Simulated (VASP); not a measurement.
Input of a VASP 6.6.1 run:

The input INCAR:

```
SYSTEM = AlCo
  PREC = Accurate
  ENCUT = 600
  EDIFF = 1E-6
  ISMEAR = 0
  SIGMA = 0.1
  LREAL = .False.
  LASPH = .True.
  NELM = 120
  ALGO = Normal
  ISIF = 2
  LWAVE = .False.
  LCHARG = .False.
  GGA = PS
  NBANDS = 13
  GGA_COMPAT = .False.
```

The input KPOINTS:

```
regular mesh
0
Gamma
  6 6 6
  0 0 0
```

The input POSCAR:

```
AlCo
1.0
    2.8224064874      0.0000000000      0.0000000000
    0.0000000000      2.8224064874      0.0000000000
    0.0000000000      0.0000000000      2.8224064874
Al Co
1 1
Direct
    0.0000000000      0.0000000000      0.0000000000
    0.5000000000      0.5000000000      0.5000000000
```

Potentials or basis: VASP PAW PBE potentials, release 64 (Al, Co).

Command:

```sh
$ cat potpaw_PBE.64/Al/POTCAR potpaw_PBE.64/Co/POTCAR > POTCAR
$ mpirun -np 1 vasp_std > vasp.out
```

(1) Predict the band gap on the k mesh.

(2) Estimate the pressure.

## Answers

(1) zero (bands 6 and 7 overlap by 2.60 eV).

(2) 0.4 GPa.

Caveat: the k points lie up to 0.37 Å⁻¹ apart, too coarse for converged energies and pressures of a metal; the PAW data sets were made with another functional, which shifts forces and pressure a little; the run has no spin polarisation.

Time and hardware: the PBEsol single point behind this (2 atoms in its input) took 3.1 s of wall time on one MPI rank of Intel Xeon 6975P-C (Granite Rapids). The host was shared with other jobs.
